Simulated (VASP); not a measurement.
## PbO2: single point with r2SCAN

The system is PbO2.

```
CELL_PARAMETERS angstrom
4.91869 0.00000 0.00000
0.00000 4.91869 0.00000
0.00000 0.00000 3.36103
ATOMIC_POSITIONS crystal
Pb 0.00000 0.00000 0.00000
Pb 0.50000 0.50000 0.50000
O 0.30644 0.30644 0.00000
O 0.19356 0.80644 0.50000
O 0.69356 0.69356 0.00000
O 0.80644 0.19356 0.50000
```

- Program: VASP 6.6.1
- Task: single point
- Functional: r2SCAN
- Potentials or basis: VASP PAW PBE potentials, release 64 (Pb_d, O)
- Cutoff: 520 eV
- k mesh: 7 × 7 × 10
- Occupations: fermi-dirac, width 0.1 eV
- Spin: no spin polarisation
- Dipole correction: no
- Further INCAR settings: ALGO = Normal; EDIFF = 1e-07; NBANDS = 35

```
Pressure               : 7.6 GPa
Largest force          : 0.017 eV/Å
Band gap on the k mesh : 0.07 eV (least direct gap 0.34 eV)
```

Forces on the atoms (eV/Å):
```
Pb   0.000  0.000  0.000
Pb   0.000  0.000  0.000
O   -0.012 -0.012  0.000
O    0.012 -0.012  0.000
O    0.012  0.012  0.000
O   -0.012  0.012  0.000
```

Stress tensor (GPa, compression positive):
```
6.81 0.00 0.00
0.00 6.81 0.00
0.00 0.00 9.07
```

Levels at points of the mesh, in eV from the valence-band top:
```
           k point  band 24  band 25  band 26  band 27  band 28  band 29
(0.00, 0.00, 0.00)    -0.47    -0.47    -0.27     0.07     5.24     6.78
(0.00, 0.00, 0.50)    -1.23    -0.85    -0.85     4.68     4.68     9.97
```

Run time: 9.8 min on 1 thread of AMD EPYC 9R14 (Zen 4), with other jobs on the host, peak memory 0.27 GiB.

Caveat: the cell stands under pressure; the smearing spreads over this small gap; the PAW data sets were made with another functional, which shifts forces and pressure a little; spin-orbit coupling is left out, which moves the levels of the heavy elements. A k mesh can miss the band edges.
